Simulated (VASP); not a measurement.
# Pt (R-3m) in VASP: notebook

The runs below take Pt through electric field gradients, with PBE.

All numbers are computed with VASP 6.6.1; they aren't measurements. Logs are shortened: lines on timing, memory, paths and dates and some standing lists are left out, and cuts for length are marked.

## 1. The cell of the first run

It takes space group R-3m (No. 166, trigonal). Conventional cell: a = 3.657 Å, b = 3.657 Å, c = 4.683 Å, α = 90.00°, β = 90.00°, γ = 120.00°. Within 3.5 Å of Pt (site symmetry -3m) lie 6 Pt at 2.63 Å.

## 2. Electric field gradients, PBE (equal xy, yz and zx shear strains of +3 %)

The input, INCAR:

```
SYSTEM = Pt
PREC = Accurate
ENCUT = 520
EDIFF = 1E-8
ISMEAR = -1
SIGMA = 0.08
LREAL = .FALSE.
LASPH = .TRUE.
NELM = 60
ALGO = Normal
ISIF = 2
LWAVE = .FALSE.
LCHARG = .FALSE.
GGA = PE
LEFG = .TRUE.
NBANDS = 11
```

The input, KPOINTS:

```
Automatic mesh
0
G
  12 12 12
  0 0 0
```

The input, POSCAR:

```
Pt
1.0
    2.6249474257      0.0393742114      0.0393742114
    0.0393742114      2.6249474257      0.0393742114
    0.0393742114      0.0393742114      2.6249474257
Pt
1
Direct
    0.0000000000      0.0000000000      0.0000000000
```

Potentials or basis: VASP PAW PBE potentials, release 64 (Pt).

Launch:

```
$ cat potpaw_PBE.64/Pt/POTCAR > POTCAR
$ mpirun -np 1 vasp_std > vasp.out
```

OUTCAR:

```text
SYSTEM = Pt
   PREC = Accurate
   ENCUT = 520
   EDIFF = 1E-8
   ISMEAR = -1
   LREAL = .FALSE.
   LASPH = .TRUE.
   NELM = 60
   ISIF = 2
   GGA = PE

 ion  position               nearest neighbor table
   1  0.000  0.000  0.000-

  LATTYP: Found a trigonal (rhomboedric) cell.
 ALAT       =     2.6255379724
 COS(alpha) =     0.0302114049

  Lattice vectors:

 A1 = (   2.6249474257,   0.0393742114,   0.0393742114)
 A2 = (   0.0393742114,   2.6249474257,   0.0393742114)
 A3 = (   0.0393742114,   0.0393742114,   2.6249474257)

Analysis of symmetry for initial positions (statically):
=====================================================================
 Subroutine PRICEL returns:
 Original cell was already a primitive cell.

 Routine SETGRP: Setting up the symmetry group for a
 trigonal (rhombohedral) supercell.

 Subroutine GETGRP returns: Found 12 space group operations
 (whereof 12 operations were pure point group operations)
 out of a pool of 12 trial point group operations.

The static configuration has the point symmetry D_3d.

Analysis of symmetry for dynamics (positions and initial velocities):
=====================================================================
 Subroutine PRICEL returns:
 Original cell was already a primitive cell.

 Routine SETGRP: Setting up the symmetry group for a
 trigonal (rhombohedral) supercell.

 Subroutine GETGRP returns: Found 12 space group operations
 (whereof 12 operations were pure point group operations)
 out of a pool of 12 trial point group operations.

The dynamic configuration has the point symmetry D_3d.

 Subroutine INISYM returns: Found 12 space group operations
 (whereof 12 operations are pure point group operations),
 and found     1 'primitive' translations

----------------------------------------------------------------------------------------

                                     Primitive cell

  volume of cell :      18.0747

  direct lattice vectors                    reciprocal lattice vectors
     2.624947426  0.039374211  0.039374211     0.381128984 -0.005632448 -0.005632448
     0.039374211  2.624947426  0.039374211    -0.005632448  0.381128984 -0.005632448
     0.039374211  0.039374211  2.624947426    -0.005632448 -0.005632448  0.381128984

  length of vectors
     2.625537972  2.625537972  2.625537972     0.381212213  0.381212213  0.381212213

  position of ions in fractional coordinates (direct lattice)
     0.000000000  0.000000000  0.000000000

  ion indices of the primitive-cell ions
   primitive index   ion index
                 1           1

----------------------------------------------------------------------------------------

 KPOINTS: Automatic mesh

Automatic generation of k-mesh.
 Grid dimensions read from file:
 generate k-points for:   12   12   12

 Generating k-lattice:

  Cartesian coordinates                     Fractional coordinates (reciprocal lattice)
     0.031760749 -0.000469371 -0.000469371     0.083333333  0.000000000  0.000000000
    -0.000469371  0.031760749 -0.000469371     0.000000000  0.083333333  0.000000000
    -0.000469371 -0.000469371  0.031760749     0.000000000  0.000000000  0.083333333

  Length of vectors
     0.031767684  0.031767684  0.031767684

  Shift w.r.t. Gamma in fractional coordinates (k-lattice)
     0.000000000  0.000000000  0.000000000

 Subroutine IBZKPT returns following result:
 ===========================================

 Found    189 irreducible k-points:

 Following reciprocal coordinates:
            Coordinates               Weight
  0.000000  0.000000  0.000000      1.000000
  0.083333  0.000000  0.000000      6.000000
  0.166667 -0.000000  0.000000      6.000000
  0.250000  0.000000  0.000000      6.000000
  0.333333  0.000000  0.000000      6.000000
  0.416667  0.000000  0.000000      6.000000
[... 16 lines left out ...]
  0.500000  0.166667  0.000000     12.000000
 -0.416667  0.166667 -0.000000     12.000000
 [... further k-points ...]
   k-points           NKPTS =    189   k-points in BZ     NKDIM =    189   number of bands    NBANDS=     11
   number of dos      NEDOS =    301   number of ions     NIONS =      1
   total plane-waves  NPLWV =   8000
   dimension x,y,z NGX =    20 NGY =   20 NGZ =   20
   dimension x,y,z NGXF=    40 NGYF=   40 NGZF=   40
   ions per type =               1
   NGX,Y,Z   is equivalent  to a cutoff of  12.66, 12.66, 12.66 a.u.
   NGXF,Y,Z  is equivalent  to a cutoff of  25.33, 25.33, 25.33 a.u.
 SYSTEM =  Pt
   PREC   = accura    normal or accurate (medium, high low for compatibility)
   ISTART =      0    job   : 0-new  1-cont  2-samecut
   ICHARG =      2    charge: 1-file 2-atom 10-const
   ISPIN  =      1    spin polarized calculation?
   LNONCOLLINEAR =      F non collinear calculations
   LSORBIT =      F    spin-orbit coupling
   LASPH  =      T    aspherical Exc in radial PAW
   ENCUT  =  520.0 eV  38.22 Ry    6.18 a.u.   4.88  4.88  4.88*2*pi/ulx,y,z
   NELM   =     60;   NELMIN=  2; NELMDL= -5     # of ELM steps
   EDIFF  = 0.1E-07   stopping-criterion for ELM
   LREAL  =      F    real-space projection
   EDIFFG = 0.1E-06   stopping-criterion for IOM
   NSW    =      0    number of steps for IOM
   IBRION =     -1    ionic relax: 0-MD 1-quasi-New 2-CG
   NFREE  =      0    steps in history (QN), initial steepest desc. (CG)
   ISIF   =      2    stress and relaxation
   ISYM   =      2    0-nonsym 1-usesym 2-fastsym
   POTIM  = 0.5000    time-step for ionic-motion
   TEBEG  =    0.0;   TEEND  =   0.0 temperature during run
   PSTRESS=    0.0 pullay stress
   NELECT =      10.0000    total number of electrons
   NUPDOWN=      -1.0000    fix difference up-down
   EMIN   =  10.00;   EMAX   =-10.00  energy-range for DOS
   EFERMI =   0.00;   METHOD = LEGACY
   ISMEAR =    -1;   SIGMA  =   0.08  broadening in eV -4-tet -1-fermi 0-gaus
   EFERMI_NEDOS =   21; number of points for ismear=-14 and -15
   IALGO  =     38    algorithm
   IMIX   =      4    mixing-type and parameters
     AMIX     =   0.40;   BMIX     =  1.00
     AMIX_MAG =   1.60;   BMIX_MAG =  1.00
  volume/ion in A,a.u.               =      18.07       121.97
  Fermi-wavevector in a.u.,A,eV,Ry     =   1.343954  2.539704 24.575002  1.806212
  Thomas-Fermi vector in A             =   2.471986
   LORBIT       =      0    0 simple, 1 ext, 2 COOP (PROOUT), +10 PAW based schemes
   GGA     = PE    functional components
   LHFCALC =     F    Hartree Fock is set to
   AEXX    =    0.0000 exact exchange contribution
   IVDW    =     0    specifies the selected vdW correction
   LEPSILON=     F    determine dielectric tensor
   LRPA    =     F    only Hartree local field effects (RPA)
 non-spin polarized calculation
  energy-cutoff  :      520.00
  volume of cell :       18.07
 maximum number of plane-waves:       501
   NGX =  9   NGY =  9   NGZ =  9

 number of electron      10.0000002 magnetization

 Free energy of the ion-electron system (eV)
  ---------------------------------------------------
  ext. energy  EPLUGINS =         0.00000000
  ---------------------------------------------------
  free energy    TOTEN  =        -5.66479700 eV

  energy without entropy =       -5.63676162  energy(sigma->0) =       -5.65077931

 E-fermi :   8.1321     XC(G=0): -12.2714

 val. band max:        8.1194371315   @ k =  -0.3333   0.3333   0.0000
 cond. band min:       8.1354886071   @ k =  -0.0833   0.0833   0.0000
 fundamental gap:      0.0160514756
 Fermi energy:         8.1320979211

 k-point     1 :       0.0000    0.0000    0.0000
  band No.  band energies     occupation
      1      -0.1842      2.00000
      2       2.5933      2.00000
      3       2.5933      2.00000
      4       8.4391      0.04218
      5       8.4391      0.04218
      6       8.4875      0.02327
      7      23.1257      0.00000
      8      23.4885      0.00000
      9      23.4885      0.00000
     10      29.0904      0.00000
     11      31.7763      0.00000

 k-point     2 :       0.0833    0.0000    0.0000
  band No.  band energies     occupation
      1       0.0102      2.00000
      2       2.6289      2.00000
      3       2.7664      2.00000
      4       8.2664      0.31464
      5       8.2986      0.22177
      6       8.4713      0.02842
      7      22.0708      0.00000
      8      23.5781      0.00000
      9      23.8461      0.00000
     10      29.8418      0.00000
     11      30.6538      0.00000

 k-point     3 :       0.1667   -0.0000    0.0000
  band No.  band energies     occupation
      1       0.5280      2.00000
      2       2.7275      2.00000
      3       3.3102      2.00000
      4       7.8240      1.95836
      5       7.8654      1.93110
      6       8.5057      0.01856
      7      19.7049      0.00000
      8      24.4690      0.00000
      9      24.8209      0.00000
     10      28.8077      0.00000
     11      30.2802      0.00000

 k-point     4 :       0.2500    0.0000    0.0000
  band No.  band energies     occupation
      1       1.1944      2.00000
      2       2.8657      2.00000
      3       4.2693      2.00000
      4       7.2772      1.99995
      5       7.3284      1.99991
      6       8.5559      0.00995
      7      17.3055      0.00000
      8      25.7149      0.00000
      9      26.1624      0.00000
     10      27.1498      0.00000
     11      30.0844      0.00000
[... 239 lines left out ...]
 k-point    22 :       0.4167    0.1667    0.0000
  band No.  band energies     occupation
      1       2.7845      2.00000
      2       3.9343      2.00000
      3       4.7608      2.00000
      4       6.5739      2.00000
      5       8.1032      1.17878
      6       8.4684      0.02943
      7      13.9383      0.00000
      8      24.5225      0.00000
      9      25.6453      0.00000
     10      27.9604      0.00000
     11      30.2737      0.00000

 k-point    23 :       0.5000    0.1667    0.0000
  band No.  band energies     occupation
      1       2.9278      2.00000
      2       4.0452      2.00000
      3       4.6507      2.00000
      4       6.4574      2.00000
      5       8.1148      1.10760
      6       9.5680      0.00000
      7      12.6534      0.00000
      8      24.6394      0.00000
      9      25.7635      0.00000
     10      27.0831      0.00000
     11      31.0631      0.00000

 k-point    24 :      -0.4167    0.1667   -0.0000
  band No.  band energies     occupation
      1       2.8018      2.00000
      2       3.8679      2.00000
      3       4.9257      2.00000
      4       6.5682      2.00000
      5       8.0911      1.25076
      6       8.5100      0.01761
      7      13.7752      0.00000
      8      23.6271      0.00000
      9      26.0625      0.00000
     10      28.5109      0.00000
     11      30.3867      0.00000

 [... further k-points ...]

------------------------ aborting loop because EDIFF is reached ----------------------------------------

  FORCE on cell =-STRESS in cart. coord.  units (eV):
  Direction    XX          YY          ZZ          XY          YZ          ZX
  --------------------------------------------------------------------------------------
  -------------------------------------------------------------------------------------
  Total       -0.0535497     -0.0535497     -0.0535497     -0.0204501     -0.0204501     -0.0204501
  in kB       -4.7467447     -4.7467447     -4.7467447     -1.8127338     -1.8127338     -1.8127338
  external PRESSURE =      -4.7467447 kB  Pullay stress =       0.0000000 kB

 VOLUME and BASIS-vectors are now :
 -----------------------------------------------------------------------------
  energy-cutoff  :      520.00
  volume of cell :       18.07
      direct lattice vectors                 reciprocal lattice vectors
     2.624947426  0.039374211  0.039374211     0.381128984 -0.005632448 -0.005632448
     0.039374211  2.624947426  0.039374211    -0.005632448  0.381128984 -0.005632448
     0.039374211  0.039374211  2.624947426    -0.005632448 -0.005632448  0.381128984

 POSITION                                       TOTAL-FORCE (eV/Angst)
 -----------------------------------------------------------------------------------
      0.00000      0.00000      0.00000         0.000000      0.000000     -0.000000
 -----------------------------------------------------------------------------------
    total drift:                               -0.000000      0.000000      0.000000

  FREE ENERGIE OF THE ION-ELECTRON SYSTEM (eV)
  ---------------------------------------------------
  free  energy   TOTEN  =        -5.6647969987 eV

  energy  without entropy=       -5.6367616248  energy(sigma->0) =       -5.65077931

 Electric field gradients (V/A^2)
---------------------------------------------------------------------
 ion       V_xx      V_yy      V_zz      V_xy      V_xz      V_yz
---------------------------------------------------------------------
   1       0.000     0.000    -0.000   -13.645   -13.645   -13.645
---------------------------------------------------------------------

 Electric field gradients after diagonalization (V/A^2)
 (convention: |V_zz| > |V_xx| > |V_yy|)
----------------------------------------------------------------------
 ion       V_xx      V_yy      V_zz     asymmetry (V_yy - V_xx)/ V_zz
----------------------------------------------------------------------
   1      13.645    13.645   -27.291       0.000
----------------------------------------------------------------------

           NMR quadrupolar parameters

 Cq : quadrupolar parameter    Cq=e*Q*V_zz/h
 eta: asymmetry parameters     (V_yy - V_xx)/ V_zz
 Q  : nuclear electric quadrupole moment in mb (millibarn)
----------------------------------------------------------------------
 ion       Cq(MHz)       eta       Q (mb)
----------------------------------------------------------------------
   1      -0.066       0.000       1.000
----------------------------------------------------------------------
```

Run time: 24 s. Hardware: 1 thread of Intel Xeon Platinum 8259CL at 2.50GHz (Skylake/Cascade Lake), shared host; peak memory 0.15 GiB.

What came out:

| Item | Value |
| --- | --- |
| Free energy | -5.6648 eV |
| Pressure | -0.5 GPa |
| Band gap on the k mesh | zero (band 5 reaches 10.21 eV, above the bottom of band 6 at 7.08 eV) |

Levels at points of the mesh, in eV from the Fermi level:
```
           k point  band 3  band 4  band 5  band 6  band 7  band 8
(0.00, 0.00, 0.00)   -5.54    0.31    0.31    0.36   14.99   15.36
(0.50, 0.00, 0.00)   -1.80   -1.74   -0.41    0.53    4.47   16.55
(0.50, 0.50, 0.00)   -1.43   -1.34    1.94    4.22    4.86    9.46
(0.50, 0.50, 0.50)   -4.63    2.08    2.08    9.11   10.29   10.40
```

Electric field gradients, principal values (V/Å²):
```
atom   least  middle  greatest (by size)
1 Pt  13.645  13.645             -27.291
```

Caveat: the cell differs from its parent crystal (equal xy, yz and zx shear strains of +3 %); without QUAD_EFG the Cq values of the log hold for a quadrupole moment of 1 mb, not for the nuclei; spin-orbit coupling is left out, which moves the levels of the heavy elements.

(Continued in part 2 of 2.)
